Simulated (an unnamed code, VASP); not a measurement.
**Two plane-wave programs on Li2SiN3**

File INCAR:

```
PREC = Accurate ; ENCUT = 520
EDIFF = 1E-6 ; ISMEAR = 0
SIGMA = 0.1 ; LREAL = False
LASPH = True ; NELM = 80
ALGO = Normal ; ISIF = 2
LWAVE = False ; LCHARG = True
GGA = PE ; LELF = True
LVHAR = True ; NBANDS = 37
```

KPOINTS

```
Automatic mesh
0
Gamma
  6 6 4
```

File POSCAR:

```
Li2SiN3
1.0
    4.5641790100      0.0000000000      0.0000000000
   -2.2820895100      3.9526949700      0.0000000000
    0.0000000000      0.0000000000      7.1482740700
Li Si N
4 2 6
Direct
    0.6666666700      0.3333333300      0.9385907600
    0.3333333300      0.6666666700      0.0614092400
    0.3333333300      0.6666666700      0.4385907600
    0.6666666700      0.3333333300      0.5614092400
    0.0000000000      0.0000000000      0.0000000000
    0.0000000000      0.0000000000      0.5000000000
    0.1717411100      0.3434822300      0.7500000000
    0.6565177700      0.8282588900      0.7500000000
    0.1717411100      0.8282588900      0.7500000000
    0.8282588900      0.6565177700      0.2500000000
    0.3434822300      0.1717411100      0.2500000000
    0.8282588900      0.1717411100      0.2500000000
```

Input for the unnamed code:

```yaml
crystal:
  lattice:
    - [4.56417901, 0.0, 0.0]
    - [-2.28208951, 3.95269497, 0.0]
    - [0.0, 0.0, 7.14827407]
  atoms:
    - { symbol: Li, position: [0.66666667, 0.33333333, 0.93859076] }
    - { symbol: Li, position: [0.33333333, 0.66666667, 0.06140924] }
    - { symbol: Li, position: [0.33333333, 0.66666667, 0.43859076] }
    - { symbol: Li, position: [0.66666667, 0.33333333, 0.56140924] }
    - { symbol: Si, position: [0.0, 0.0, 0.0] }
    - { symbol: Si, position: [0.0, 0.0, 0.5] }
    - { symbol: "N", position: [0.17174111, 0.34348223, 0.75] }
    - { symbol: "N", position: [0.65651777, 0.82825889, 0.75] }
    - { symbol: "N", position: [0.17174111, 0.82825889, 0.75] }
    - { symbol: "N", position: [0.82825889, 0.65651777, 0.25] }
    - { symbol: "N", position: [0.34348223, 0.17174111, 0.25] }
    - { symbol: "N", position: [0.82825889, 0.17174111, 0.25] }
basis:
  ecutwfc: 420
kpoints:
  mp_grid: { grid: [6, 6, 4] }
hamiltonian:
  xc: pbe
scf:
  occupations: { method: gaussian, width: 0.1 }
  lower_state_search: "off"
output:
  forces: true
  stress: true
  eigenvalues: true
```

Change from the starting cell: species swapped into the Nb2Co3Ge type (P6_3/mmc, No. 194).

Alike in both runs: task single point; functional PBE; k mesh 6 × 6 × 4; occupations gaussian, width 0.1 eV; no spin polarisation.

|  | VASP | unnamed code |
| --- | --- | --- |
| version | VASP 6.6.1 | unnamed code |
| potentials or method | VASP PAW PBE potentials, release 64 (Li_sv, Si, N) | scalar-relativistic, plane waves, PAW |
| plane-wave cutoff (eV) | 520 | 420 |
| valence electrons in the cell | 50 | 50 |

The unnamed code gave:

```
gap on the k mesh at the Fermi level (eV) : none
rms of the force components (eV/Å)        : 0.122
```

Q: Estimate VASP's values.

A: gap on the k mesh at the Fermi level (eV): none; rms of the force components (eV/Å): 0.119.

Atom by atom the forces differ by 0.003 eV/Å (rms over components). A gap of «none» marks a metal or a gap that the smearing closes. With one functional, cell and mesh, what is left measures potentials, basis and numerics.

Noted on VASP's run: the cutoff is under 1.25 times that of the potentials, so the pressure is a little rough.

How long it took:

- unnamed code: 13 s of wall time on 1 thread of an Intel Xeon at 2.5 GHz (Skylake/Cascade Lake), started by `dft run input.yaml --threads 1 --pin off --max-ram 2560MiB --backend cpu --events-out ev --progress --plain --runs-dir out`.

Each run was timed once on a shared host, so it is rough. A time includes anything else that the run computed. The unnamed code was a development build.
